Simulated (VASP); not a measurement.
# Cu (Fm-3m) in VASP: single point with PBE

Aim: the single point of Cu with PBE.

Program: VASP 6.6.1. These are calculated values, not measurements. Logs are shortened: lines on timing, memory, paths and dates and some standing lists are left out, and cuts for length are marked.

## Step 1: The cell of the first run

It takes space group Fm-3m (No. 225, cubic). The conventional cell has a = 3.629 Å, b = 3.629 Å, c = 3.629 Å, α = 90.00°, β = 90.00°, γ = 90.00°. Cu (site symmetry m-3m) has 12 Cu at 2.57 Å within 3.4 Å.

## Step 2: Single point, PBE

File INCAR:

```
PREC = Accurate ; ENCUT = 600
EDIFF = 1E-6 ; ISMEAR = 0
SIGMA = 0.1 ; LREAL = False
LASPH = True ; NELM = 120
ALGO = Normal ; ISIF = 2
LWAVE = False ; LCHARG = True
GGA = PE ; LELF = True
LVHAR = True ; NBANDS = 12
GGA_COMPAT = False
```

File KPOINTS:

```
Automatic mesh
0
Gamma
  20 20 20
```

File POSCAR:

```
Cu
1.0
    0.0000000000      1.8144667898      1.8144667898
    1.8144667898      0.0000000000      1.8144667898
    1.8144667898      1.8144667898      0.0000000000
Cu
1
Direct
    0.0000000000      0.0000000000      0.0000000000
```

Potentials or basis: VASP PAW PBE potentials, release 64 (Cu).

On the command line:

```
$ cat potpaw_PBE.64/Cu/POTCAR > POTCAR
$ mpirun -np 1 vasp_std > vasp.out
```

OUTCAR:

```text
PREC = Accurate
   ENCUT = 600
   EDIFF = 1E-6
   ISMEAR = 0
   LREAL = False
   LASPH = True
   NELM = 120
   ISIF = 2
   GGA = PE

 ion  position               nearest neighbor table
   1  0.000  0.000  0.000-

  LATTYP: Found a face centered cubic cell.
 ALAT       =     3.6289335796

  Lattice vectors:

 A1 = (   0.0000000000,   1.8144667898,   1.8144667898)
 A2 = (   1.8144667898,   0.0000000000,   1.8144667898)
 A3 = (   1.8144667898,   1.8144667898,   0.0000000000)

Analysis of symmetry for initial positions (statically):
=====================================================================
 Subroutine PRICEL returns:
 Original cell was already a primitive cell.

 Routine SETGRP: Setting up the symmetry group for a
 face centered cubic supercell.

 Subroutine GETGRP returns: Found 48 space group operations
 (whereof 48 operations were pure point group operations)
 out of a pool of 48 trial point group operations.

The static configuration has the point symmetry O_h .

Analysis of symmetry for dynamics (positions and initial velocities):
=====================================================================
 Subroutine PRICEL returns:
 Original cell was already a primitive cell.

 Routine SETGRP: Setting up the symmetry group for a
 face centered cubic supercell.

 Subroutine GETGRP returns: Found 48 space group operations
 (whereof 48 operations were pure point group operations)
 out of a pool of 48 trial point group operations.

The dynamic configuration has the point symmetry O_h .

 Subroutine INISYM returns: Found 48 space group operations
 (whereof 48 operations are pure point group operations),
 and found     1 'primitive' translations

----------------------------------------------------------------------------------------

                                     Primitive cell

  volume of cell :      11.9475

  direct lattice vectors                    reciprocal lattice vectors
     0.000000000  1.814466790  1.814466790    -0.275563049  0.275563049  0.275563049
     1.814466790  0.000000000  1.814466790     0.275563049 -0.275563049  0.275563049
     1.814466790  1.814466790  0.000000000     0.275563049  0.275563049 -0.275563049

  length of vectors
     2.566043543  2.566043543  2.566043543     0.477289201  0.477289201  0.477289201

  position of ions in fractional coordinates (direct lattice)
     0.000000000  0.000000000  0.000000000

  ion indices of the primitive-cell ions
   primitive index   ion index
                 1           1

----------------------------------------------------------------------------------------

 KPOINTS: Automatic mesh

Automatic generation of k-mesh.
 Grid dimensions read from file:
 generate k-points for:   20   20   20

 Generating k-lattice:

  Cartesian coordinates                     Fractional coordinates (reciprocal lattice)
    -0.013778152  0.013778152  0.013778152     0.050000000  0.000000000  0.000000000
     0.013778152 -0.013778152  0.013778152     0.000000000  0.050000000  0.000000000
     0.013778152  0.013778152 -0.013778152     0.000000000  0.000000000  0.050000000

  Length of vectors
     0.023864460  0.023864460  0.023864460

  Shift w.r.t. Gamma in fractional coordinates (k-lattice)
     0.000000000  0.000000000  0.000000000

 Subroutine IBZKPT returns following result:
 ===========================================

 Found    256 irreducible k-points:

 Following reciprocal coordinates:
            Coordinates               Weight
  0.000000  0.000000  0.000000      1.000000
  0.050000  0.000000  0.000000      8.000000
  0.100000  0.000000  0.000000      8.000000
  0.150000  0.000000  0.000000      8.000000
  0.200000  0.000000  0.000000      8.000000
  0.250000  0.000000  0.000000      8.000000
[... 16 lines left out ...]
 -0.400000  0.050000  0.000000     24.000000
 -0.350000  0.050000  0.000000     24.000000
 [... further k-points ...]
   k-points           NKPTS =    256   k-points in BZ     NKDIM =    256   number of bands    NBANDS=     12
   number of dos      NEDOS =    301   number of ions     NIONS =      1
   total plane-waves  NPLWV =  13824
   dimension x,y,z NGX =    24 NGY =   24 NGZ =   24
   dimension x,y,z NGXF=    48 NGYF=   48 NGZF=   48
   ions per type =               1
   NGX,Y,Z   is equivalent  to a cutoff of  15.55, 15.55, 15.55 a.u.
   NGXF,Y,Z  is equivalent  to a cutoff of  31.10, 31.10, 31.10 a.u.
 SYSTEM =  unknown system
   PREC   = accura    normal or accurate (medium, high low for compatibility)
   ISTART =      0    job   : 0-new  1-cont  2-samecut
   ICHARG =      2    charge: 1-file 2-atom 10-const
   ISPIN  =      1    spin polarized calculation?
   LNONCOLLINEAR =      F non collinear calculations
   LSORBIT =      F    spin-orbit coupling
   LASPH  =      T    aspherical Exc in radial PAW
   ENCUT  =  600.0 eV  44.10 Ry    6.64 a.u.   5.13  5.13  5.13*2*pi/ulx,y,z
   NELM   =    120;   NELMIN=  2; NELMDL= -5     # of ELM steps
   EDIFF  = 0.1E-05   stopping-criterion for ELM
   LREAL  =      F    real-space projection
   EDIFFG = 0.1E-04   stopping-criterion for IOM
   NSW    =      0    number of steps for IOM
   IBRION =     -1    ionic relax: 0-MD 1-quasi-New 2-CG
   NFREE  =      0    steps in history (QN), initial steepest desc. (CG)
   ISIF   =      2    stress and relaxation
   ISYM   =      2    0-nonsym 1-usesym 2-fastsym
   POTIM  = 0.5000    time-step for ionic-motion
   TEBEG  =    0.0;   TEEND  =   0.0 temperature during run
   PSTRESS=    0.0 pullay stress
   NELECT =      11.0000    total number of electrons
   NUPDOWN=      -1.0000    fix difference up-down
   EMIN   =  10.00;   EMAX   =-10.00  energy-range for DOS
   EFERMI =   0.00;   METHOD = LEGACY
   ISMEAR =     0;   SIGMA  =   0.10  broadening in eV -4-tet -1-fermi 0-gaus
   EFERMI_NEDOS =   21; number of points for ismear=-14 and -15
   IALGO  =     38    algorithm
   IMIX   =      4    mixing-type and parameters
     AMIX     =   0.40;   BMIX     =  1.00
     AMIX_MAG =   1.60;   BMIX_MAG =  1.00
  volume/ion in A,a.u.               =      11.95        80.63
  Fermi-wavevector in a.u.,A,eV,Ry     =   1.592624  3.009624 34.510532  2.536453
  Thomas-Fermi vector in A             =   2.690981
   LORBIT       =      0    0 simple, 1 ext, 2 COOP (PROOUT), +10 PAW based schemes
   GGA     = PE    functional components
   LHFCALC =     F    Hartree Fock is set to
   AEXX    =    0.0000 exact exchange contribution
   IVDW    =     0    specifies the selected vdW correction
   LEPSILON=     F    determine dielectric tensor
   LRPA    =     F    only Hartree local field effects (RPA)
 non-spin polarized calculation
 Gauss-broadening in eV      SIGMA  =   0.10
  energy-cutoff  :      600.00
  volume of cell :       11.95
 maximum number of plane-waves:       415
 NGX is ok and might be reduce to    24

 number of electron      10.9999998 magnetization

 Free energy of the ion-electron system (eV)
  ---------------------------------------------------
  ext. energy  EPLUGINS =         0.00000000
  ---------------------------------------------------
  free energy    TOTEN  =        -3.72940301 eV

  energy without entropy =       -3.72807059  energy(sigma->0) =       -3.72873680

 E-fermi :   7.4168     XC(G=0): -12.6589

 val. band max:        7.3982450681   @ k =   0.5000   0.2500   0.1000
 cond. band min:       7.4640542065   @ k =   0.5000   0.3500   0.1500
 fundamental gap:      0.0658091384
 Fermi energy:         7.4167939008

 k-point     1 :       0.0000    0.0000    0.0000
  band No.  band energies     occupation
      1      -1.8203      2.00000
      2       4.4529      2.00000
      3       4.4529      2.00000
      4       4.4529      2.00000
      5       5.2604      2.00000
      6       5.2604      2.00000
      7      29.9446      0.00000
      8      32.4999      0.00000
      9      32.4999      0.00000
     10      32.4999      0.00000
     11      34.9831      0.00000
     12      34.9831      0.00000

 k-point     2 :       0.0500    0.0000    0.0000
  band No.  band energies     occupation
      1      -1.7299      2.00000
      2       4.4338      2.00000
      3       4.4701      2.00000
      4       4.4701      2.00000
      5       5.2535      2.00000
      6       5.2535      2.00000
      7      29.4381      0.00000
      8      31.2875      0.00000
      9      32.1945      0.00000
     10      32.1945      0.00000
     11      35.4183      0.00000
     12      35.4183      0.00000

 k-point     3 :       0.1000    0.0000    0.0000
  band No.  band energies     occupation
      1      -1.4609      2.00000
      2       4.3809      2.00000
      3       4.5160      2.00000
      4       4.5160      2.00000
      5       5.2381      2.00000
      6       5.2381      2.00000
      7      27.3937      0.00000
      8      30.6628      0.00000
      9      31.6034      0.00000
     10      31.6034      0.00000
     11      36.3693      0.00000
     12      36.3693      0.00000
[... 286 lines left out ...]
 k-point    23 :      -0.4000    0.0500    0.0000
  band No.  band energies     occupation
      1       2.3192      2.00000
      2       4.4294      2.00000
      3       4.4748      2.00000
      4       5.1731      2.00000
      5       5.6972      2.00000
      6       6.1642      2.00000
      7      12.8150      0.00000
      8      27.1705      0.00000
      9      29.0958      0.00000
     10      29.7060      0.00000
     11      32.6574      0.00000
     12      34.0276      0.00000

 k-point    24 :      -0.3500    0.0500    0.0000
  band No.  band energies     occupation
      1       1.9700      2.00000
      2       4.4790      2.00000
      3       4.5180      2.00000
      4       4.6539      2.00000
      5       5.5706      2.00000
      6       5.8495      2.00000
      7      14.6567      0.00000
      8      27.1041      0.00000
      9      29.5006      0.00000
     10      30.4143      0.00000
     11      32.7440      0.00000
     12      34.4662      0.00000

 [... further k-points ...]

------------------------ aborting loop because EDIFF is reached ----------------------------------------

  FORCE on cell =-STRESS in cart. coord.  units (eV):
  Direction    XX          YY          ZZ          XY          YZ          ZX
  --------------------------------------------------------------------------------------
  -------------------------------------------------------------------------------------
  Total        0.0548118      0.0548118      0.0548118      0.0000000      0.0000000      0.0000000
  in kB        7.3503468      7.3503468      7.3503468      0.0000000      0.0000000      0.0000000
  external PRESSURE =       7.3503468 kB  Pullay stress =       0.0000000 kB

 VOLUME and BASIS-vectors are now :
 -----------------------------------------------------------------------------
  energy-cutoff  :      600.00
  volume of cell :       11.95
      direct lattice vectors                 reciprocal lattice vectors
     0.000000000  1.814466790  1.814466790    -0.275563049  0.275563049  0.275563049
     1.814466790  0.000000000  1.814466790     0.275563049 -0.275563049  0.275563049
     1.814466790  1.814466790  0.000000000     0.275563049  0.275563049 -0.275563049

 POSITION                                       TOTAL-FORCE (eV/Angst)
 -----------------------------------------------------------------------------------
      0.00000      0.00000      0.00000         0.000000      0.000000      0.000000
 -----------------------------------------------------------------------------------
    total drift:                                0.000000      0.000000      0.000000

  FREE ENERGIE OF THE ION-ELECTRON SYSTEM (eV)
  ---------------------------------------------------
  free  energy   TOTEN  =        -3.7294030074 eV

  energy  without entropy=       -3.7280705887  energy(sigma->0) =       -3.72873680
```

It took 33 s on 1 thread of Intel Xeon 8481C, shared host; peak memory 0.17 GiB.

Results:

```
Free energy            : -3.7294 eV
Pressure               : 0.7 GPa
Band gap on the k mesh : zero (an odd number of electrons rules out a gap without spin polarisation)
```

The gap in the log of VASP goes by the Fermi energy; the results here count the filled bands.